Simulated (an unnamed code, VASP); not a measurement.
**Two plane-wave programs on BaO**

Contents of INCAR:

```
  PREC = Accurate
  ENCUT = 600
  EDIFF = 1E-6
  ISMEAR = -1
  SIGMA = 0.05
  LREAL = F
  LASPH = T
  NELM = 120
  ALGO = Normal
  ISIF = 2
  LWAVE = F
  LCHARG = T
  LELF = T
  LVHAR = T
  NBANDS = 15
  GGA_COMPAT = F
```

File KPOINTS:

```
Automatic mesh
0
Gamma
  8 8 8
```

The input POSCAR:

```
BaO
1.0
    0.0000000000      2.8039352617      2.8039352617
    2.8039352617      0.0000000000      2.8039352617
    2.8039352617      2.8039352617      0.0000000000
Ba O
1 1
Direct
    0.0000000000      0.0000000000      0.0000000000
    0.5000000000      0.5000000000      0.5000000000
```

File input.yaml:

```yaml
crystal:
  lattice:
    - [0.0, 2.8039352617, 2.8039352617]
    - [2.8039352617, 0.0, 2.8039352617]
    - [2.8039352617, 2.8039352617, 0.0]
  atoms:
    - { symbol: Ba, position: [0.0, 0.0, 0.0] }
    - { symbol: O, position: [0.5, 0.5, 0.5] }
hamiltonian:
  xc: lda
  pseudopotentials: { kind: paw }
kpoints:
  mp_grid: { grid: [8, 8, 8] }
scf:
  occupations: { method: fermi_dirac, width: 0.05 }
output:
  forces: true
  stress: true
  eigenvalues: true
```

Alike in both runs: task single point; functional LDA; k mesh 8 × 8 × 8; occupations fermi-dirac, width 0.05 eV; no spin polarisation.

|  | VASP | unnamed code |
| --- | --- | --- |
| version | VASP 6.6.1 | unnamed code |
| potentials or method | VASP PAW LDA potentials, release 64 (Ba_sv, O) | unnamed-code PAW |
| plane-wave cutoff (eV) | 600 | 420 |
| valence electrons in the cell | 16 | 16 |

VASP gave:

- gap on the k mesh at the Fermi level (eV): 1.95
- least direct gap on the mesh (eV): 1.95
- pressure (GPa): -5.1

What did the unnamed code give for the same quantities?

gap on the k mesh at the Fermi level (eV): 2.03; least direct gap on the mesh (eV): 2.03; pressure (GPa): -6.5.

LDA's correlation is that of Perdew and Zunger in VASP and of Perdew and Wang (1992) in the unnamed code.

Neither program's run includes spin-orbit coupling.

Run times:

|  | VASP | unnamed code |
| --- | --- | --- |
| wall time | not given | 1.1 s |
| run on | 1 core | 2 threads |
| processor | Intel Xeon 6975P-C (Granite Rapids) | AMD EPYC 7R43 (Zen 3) |
| launch command | `mpirun -np 1 vasp_std > vasp.out` | `dft run input.yaml --threads 2 --pin off --max-ram 5632MiB --backend cpu --events-out ev --progress --plain --runs-dir out` |

Each time is that of a single run on a host shared with other jobs, which can slow it. A time includes anything else that the run computed. The unnamed code was a development build. These times show the scale of the cost.
